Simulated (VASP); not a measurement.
# HoMoN2 (P4/nmm) in VASP: single point with PBE

Aim: the single point of HoMoN2 with PBE.

All numbers are computed with VASP 6.6.1; they aren't measurements. Logs are shortened: lines on timing, memory, paths and dates and some standing lists are left out, and cuts for length are marked.

### Step 1. The cell of the first run

Symmetry: P4/nmm, No. 129, tetragonal system. The conventional cell has a = 3.652 Å, b = 3.652 Å, c = 7.624 Å, α = 90.00°, β = 90.00°, γ = 90.00°. Ho (site symmetry 4mm) has 9 N at 2.26 to 2.96 Å within 3.0 Å. Within 2.9 Å of Mo (site symmetry -4m2) lie 4 N at 2.20 Å and 4 Mo at 2.58 Å. N (site symmetry 4mm) has 1 N at 1.46 Å within 1.9 Å. Within 1.9 Å of N (site symmetry 4mm) lie 1 N at 1.46 Å.

The cell was built from a structure type or drawn by symmetry, and may not be a known phase.

### Step 2. Single point, PBE, collinear spin

File INCAR:

```
PREC     = Accurate       # precision mode
ENCUT    = 600            # plane-wave cutoff, eV
EDIFF    = 1E-6           # SCF threshold, eV
ISMEAR   = 0              # smearing method
SIGMA    = 0.15           # smearing width, eV
LREAL    = F              # projectors in reciprocal space
LASPH    = T              # aspherical terms in the spheres
NELM     = 200            # most SCF steps
ALGO     = Normal         # electronic algorithm
ISIF     = 2              # what is computed and relaxed
LWAVE    = F              # write WAVECAR
LCHARG   = F              # write CHGCAR
ISPIN    = 2              # spin polarisation
MAGMOM   = 0 0 1 1 0 0 0 0 # initial moments
LORBIT   = 11             # projections on sites
LMAXMIX  = 6              # l up to which the mixer works
GGA      = PE             # functional
NBANDS   = 47             # bands
GGA_COMPAT= F
```

File KPOINTS:

```
regular mesh
0
Gamma
  3 3 2
```

File POSCAR:

```
HoMoN2
1.0
    3.6515462413      0.0000000000      0.0000000000
    0.0000000000      3.6515462413      0.0000000000
    0.0000000000      0.0000000000      7.6244053393
Ho Mo N
2 2 4
Direct
    0.5000000000      0.0000000000      0.6491602180
    0.0000000000      0.5000000000      0.3508397820
    0.5000000000      0.5000000000      0.0000000000
    0.0000000000      0.0000000000      0.0000000000
    0.0000000000      0.5000000000      0.8383329207
    0.5000000000      0.0000000000      0.3533023210
    0.5000000000      0.0000000000      0.1616670793
    0.0000000000      0.5000000000      0.6466976790
```

Potentials or basis: VASP PAW PBE potentials, release 64 (Ho_3, Mo_sv, N), 4f in core.

Command:

```bash
$ cat potpaw_PBE.64/Ho_3/POTCAR potpaw_PBE.64/Mo_sv/POTCAR potpaw_PBE.64/N/POTCAR > POTCAR
$ mpirun -np 1 vasp_std > vasp.out
```

OUTCAR:

```text
PREC = Accurate
   ENCUT = 600
   EDIFF = 1E-6
   ISMEAR = 0
   LREAL = F
   LASPH = T
   NELM = 200
   ISIF = 2
   ISPIN = 2
   LORBIT = 11
   GGA = PE

 ion  position               nearest neighbor table
   1  0.500  0.000  0.649-   6 2.26   8 2.58   8 2.58   8 2.58   8 2.58   3 3.24   4 3.24   4 3.24
                             3 3.24   2 3.44   2 3.44   2 3.44   2 3.44
   2  0.000  0.500  0.351-   8 2.26   6 2.58   6 2.58   6 2.58   6 2.58   3 3.24   3 3.24   4 3.24
                             4 3.24   1 3.44   1 3.44   1 3.44   1 3.44
   3  0.500  0.500  0.000-   5 2.20   7 2.20   7 2.20   5 2.20   4 2.58   4 2.58   4 2.58   4 2.58
                             2 3.24   1 3.24   2 3.24   1 3.24
   4  0.000  0.000  0.000-   5 2.20   7 2.20   5 2.20   7 2.20   3 2.58   3 2.58   3 2.58   3 2.58
                             1 3.24   2 3.24   2 3.24   1 3.24
   5  0.000  0.500  0.838-   8 1.46   4 2.20   3 2.20   4 2.20   3 2.20
   6  0.500  0.000  0.353-   7 1.46   1 2.26   2 2.58   2 2.58   2 2.58   2 2.58
   7  0.500  0.000  0.162-   6 1.46   4 2.20   3 2.20   3 2.20   4 2.20
   8  0.000  0.500  0.647-   5 1.46   2 2.26   1 2.58   1 2.58   1 2.58   1 2.58

  LATTYP: Found a simple tetragonal cell.
 ALAT       =     3.6515462413
 C/A-ratio  =     2.0879936431

  Lattice vectors:

 A1 = (   3.6515462413,   0.0000000000,   0.0000000000)
 A2 = (   0.0000000000,   3.6515462413,   0.0000000000)
 A3 = (   0.0000000000,   0.0000000000,   7.6244053393)

Analysis of symmetry for initial positions (statically):
=====================================================================
 Subroutine PRICEL returns:
 Original cell was already a primitive cell.

 Routine SETGRP: Setting up the symmetry group for a
 simple tetragonal supercell.

 Subroutine GETGRP returns: Found 16 space group operations
 (whereof  8 operations were pure point group operations)
 out of a pool of 16 trial point group operations.

The static configuration has the point symmetry D_2d.
 The point group associated with its full space group is D_4h.

Analysis of symmetry for dynamics (positions and initial velocities):
=====================================================================
 Subroutine PRICEL returns:
 Original cell was already a primitive cell.

 Routine SETGRP: Setting up the symmetry group for a
 simple tetragonal supercell.

 Subroutine GETGRP returns: Found 16 space group operations
 (whereof  8 operations were pure point group operations)
 out of a pool of 16 trial point group operations.

The dynamic configuration has the point symmetry D_2d.
 The point group associated with its full space group is D_4h.

Analysis of structural, dynamic, and magnetic symmetry:
=====================================================================
 Subroutine PRICEL returns:
 Original cell was already a primitive cell.

 Routine SETGRP: Setting up the symmetry group for a
 simple tetragonal supercell.

 Subroutine GETGRP returns: Found 16 space group operations
 (whereof  8 operations were pure point group operations)
 out of a pool of 16 trial point group operations.

The overall configuration has the point symmetry D_2d.
 The point group associated with its full space group is D_4h.

 Subroutine INISYM returns: Found 16 space group operations
 (whereof  8 operations are pure point group operations),
 and found     1 'primitive' translations

----------------------------------------------------------------------------------------

                                     Primitive cell

  volume of cell :     101.6622

  direct lattice vectors                    reciprocal lattice vectors
     3.651546241  0.000000000  0.000000000     0.273856589  0.000000000  0.000000000
     0.000000000  3.651546241  0.000000000     0.000000000  0.273856589  0.000000000
     0.000000000  0.000000000  7.624405339     0.000000000  0.000000000  0.131157770

  length of vectors
     3.651546241  3.651546241  7.624405339     0.273856589  0.273856589  0.131157770

  position of ions in fractional coordinates (direct lattice)
     0.500000000  0.000000000  0.649160218
     0.000000000  0.500000000  0.350839782
     0.500000000  0.500000000  0.000000000
     0.000000000  0.000000000  0.000000000
     0.000000000  0.500000000  0.838332921
     0.500000000  0.000000000  0.353302321
[... 48 lines left out ...]
   k-points           NKPTS =      6   k-points in BZ     NKDIM =      6   number of bands    NBANDS=     47
   number of dos      NEDOS =    301   number of ions     NIONS =      8
   total plane-waves  NPLWV =  57600
   dimension x,y,z NGX =    30 NGY =   30 NGZ =   64
   dimension x,y,z NGXF=    60 NGYF=   60 NGZF=  128
   ions per type =               2   2   4
   NGX,Y,Z   is equivalent  to a cutoff of  13.66, 13.66, 13.95 a.u.
   NGXF,Y,Z  is equivalent  to a cutoff of  27.32, 27.32, 27.91 a.u.
 SYSTEM =  unknown system
   PREC   = accura    normal or accurate (medium, high low for compatibility)
   ISTART =      0    job   : 0-new  1-cont  2-samecut
   ICHARG =      2    charge: 1-file 2-atom 10-const
   ISPIN  =      2    spin polarized calculation?
   LNONCOLLINEAR =      F non collinear calculations
   LSORBIT =      F    spin-orbit coupling
   LASPH  =      T    aspherical Exc in radial PAW
   ENCUT  =  600.0 eV  44.10 Ry    6.64 a.u.   7.29  7.29 15.23*2*pi/ulx,y,z
   NELM   =    200;   NELMIN=  2; NELMDL= -5     # of ELM steps
   EDIFF  = 0.1E-05   stopping-criterion for ELM
   LREAL  =      F    real-space projection
[... 7 lines left out ...]
   TEBEG  =    0.0;   TEEND  =   0.0 temperature during run
   PSTRESS=    0.0 pullay stress
   NELECT =      66.0000    total number of electrons
   NUPDOWN=      -1.0000    fix difference up-down
   EMIN   =  10.00;   EMAX   =-10.00  energy-range for DOS
   EFERMI =   0.00;   METHOD = LEGACY
   ISMEAR =     0;   SIGMA  =   0.15  broadening in eV -4-tet -1-fermi 0-gaus
   EFERMI_NEDOS =   21; number of points for ismear=-14 and -15
   IALGO  =     38    algorithm
   IMIX   =      4    mixing-type and parameters
     AMIX     =   0.40;   BMIX     =  1.00
     AMIX_MAG =   1.60;   BMIX_MAG =  1.00
  volume/ion in A,a.u.               =      12.71        85.76
  Fermi-wavevector in a.u.,A,eV,Ry     =   1.417543  2.678768 27.339935  2.009429
  Thomas-Fermi vector in A             =   2.538762
   LORBIT       =     11    0 simple, 1 ext, 2 COOP (PROOUT), +10 PAW based schemes
   GGA     = PE    functional components
   LHFCALC =     F    Hartree Fock is set to
   AEXX    =    0.0000 exact exchange contribution
   IVDW    =     0    specifies the selected vdW correction
   LEPSILON=     F    determine dielectric tensor
   LRPA    =     F    only Hartree local field effects (RPA)
 spin polarized calculation
 Gauss-broadening in eV      SIGMA  =   0.15
  energy-cutoff  :      600.00
  volume of cell :      101.66
 maximum number of plane-waves:      3415
 NGX is ok and might be reduce to    30
   NGX = 15   NGY = 15   NGZ = 31

 number of electron      65.9999994 magnetization       0.0018577

 Free energy of the ion-electron system (eV)
  ---------------------------------------------------
  ext. energy  EPLUGINS =         0.00000000
  ---------------------------------------------------
  free energy    TOTEN  =       -66.69026199 eV

  energy without entropy =      -66.64431649  energy(sigma->0) =      -66.66728924

 E-fermi :   8.7932     XC(G=0): -12.2504

 val. band max:        8.7442173849   @ k =   0.3333   0.0000   0.0000
 cond. band min:       8.9362985856   @ k =   0.0000   0.0000   0.0000
 fundamental gap:      0.1920812007
 Fermi energy:         8.7931508850

 spin component 1

 k-point     1 :       0.0000    0.0000    0.0000
  band No.  band energies     occupation
      1     -52.8347      1.00000
      2     -52.4019      1.00000
      3     -27.5570      1.00000
      4     -27.5570      1.00000
      5     -26.9257      1.00000
      6     -26.4708      1.00000
[... 277 lines left out ...]
     44      13.4212      0.00000
     45      13.4830      0.00000
 Fermi energy:         8.7931508850

 spin component 2

 k-point     1 :       0.0000    0.0000    0.0000
  band No.  band energies     occupation
      1     -52.8343      1.00000
      2     -52.4015      1.00000
      3     -27.5565      1.00000
      4     -27.5565      1.00000
      5     -26.9254      1.00000
      6     -26.4705      1.00000
[... 277 lines left out ...]
     44      13.4213      0.00000
     45      13.4831      0.00000
 [bands above 45 left out]

------------------------ aborting loop because EDIFF is reached ----------------------------------------

  FORCE on cell =-STRESS in cart. coord.  units (eV):
  Direction    XX          YY          ZZ          XY          YZ          ZX
  --------------------------------------------------------------------------------------
  -------------------------------------------------------------------------------------
  Total        0.3547532      0.3547532      0.4225276      0.0000000     -0.0000000      0.0000000
  in kB        5.5908426      5.5908426      6.6589558      0.0000000     -0.0000000      0.0000000
  external PRESSURE =       5.9468803 kB  Pullay stress =       0.0000000 kB

 VOLUME and BASIS-vectors are now :
 -----------------------------------------------------------------------------
  energy-cutoff  :      600.00
  volume of cell :      101.66
      direct lattice vectors                 reciprocal lattice vectors
     3.651546241  0.000000000  0.000000000     0.273856589  0.000000000  0.000000000
     0.000000000  3.651546241  0.000000000     0.000000000  0.273856589  0.000000000
     0.000000000  0.000000000  7.624405339     0.000000000  0.000000000  0.131157770

 POSITION                                       TOTAL-FORCE (eV/Angst)
 -----------------------------------------------------------------------------------
      1.82577      0.00000      4.94946         0.000000     -0.000000      0.047210
      0.00000      1.82577      2.67494        -0.000000      0.000000     -0.047210
      1.82577      1.82577      0.00000         0.000000     -0.000000      0.000000
      0.00000      0.00000      0.00000        -0.000000      0.000000      0.000000
      0.00000      1.82577      6.39179        -0.000000     -0.000000     -0.009330
      1.82577      0.00000      2.69372        -0.000000     -0.000000     -0.021767
      1.82577      0.00000      1.23262         0.000000     -0.000000      0.009330
      0.00000      1.82577      4.93069        -0.000000     -0.000000      0.021767
 -----------------------------------------------------------------------------------
    total drift:                                0.000000      0.000000      0.000000

  FREE ENERGIE OF THE ION-ELECTRON SYSTEM (eV)
  ---------------------------------------------------
  free  energy   TOTEN  =       -66.6902619923 eV

  energy  without entropy=      -66.6443164908  energy(sigma->0) =      -66.66728924

 total charge

# of ion       s       p       d       tot
------------------------------------------
    1        0.326   6.710   1.312   8.347
    2        0.326   6.710   1.312   8.347
    3        2.300   6.205   4.211  12.715
    4        2.300   6.205   4.211  12.715
    5        1.231   2.414   0.000   3.645
    6        1.241   2.436   0.000   3.676
    7        1.231   2.414   0.000   3.645
    8        1.241   2.436   0.000   3.676
--------------------------------------------------
tot         10.195  35.529  11.044  56.768

 magnetization (x)

# of ion       s       p       d       tot
------------------------------------------
    1       -0.000   0.000   0.000   0.000
    2       -0.000   0.000   0.000   0.000
    3        0.000   0.000   0.000   0.001
    4        0.000   0.000   0.000   0.001
    5       -0.000  -0.000   0.000  -0.000
    6       -0.000  -0.000   0.000  -0.000
    7       -0.000  -0.000   0.000  -0.000
    8       -0.000  -0.000   0.000  -0.000
--------------------------------------------------
tot         -0.000  -0.000   0.001   0.001
```

It took 53 s on 1 thread of Intel Xeon 6975P-C (Granite Rapids), shared host; peak memory 0.29 GiB.

Results:

| Quantity | Value |
| --- | --- |
| Free energy | -66.6903 eV |
| Pressure | 0.6 GPa |
| Largest force | 0.047 eV/Å |
| Band gap on the k mesh | zero (filled and empty bands overlap) |
| Net moment | 0.00 μB per cell |
| Valence electrons inside the program's atomic spheres | Ho 8.35; Mo 12.71; N 3.65, 3.68 (each value once) |

Forces in eV/Å, atoms in the order of the input:
```
Ho   0.000  0.000  0.047
Ho   0.000  0.000 -0.047
Mo   0.000  0.000  0.000
Mo   0.000  0.000  0.000
N    0.000  0.000 -0.009
N    0.000  0.000 -0.022
N    0.000  0.000  0.009
N    0.000  0.000  0.022
```

Stress tensor (GPa, compression positive):
```
0.56 0.00 0.00
0.00 0.56 0.00
0.00 0.00 0.67
```

Caveat: the k points lie up to 0.57 Å⁻¹ apart, too coarse for converged energies and pressures of a metal; the magnetic or orbital state may not be the lowest; spin-orbit coupling is left out, which moves the levels of the heavy elements; the 4f electrons are frozen in the core, so they carry no moment and show no levels. With open d or f shells a metallic result of PBE can be an artefact of self-interaction; +U or a hybrid may open a gap.
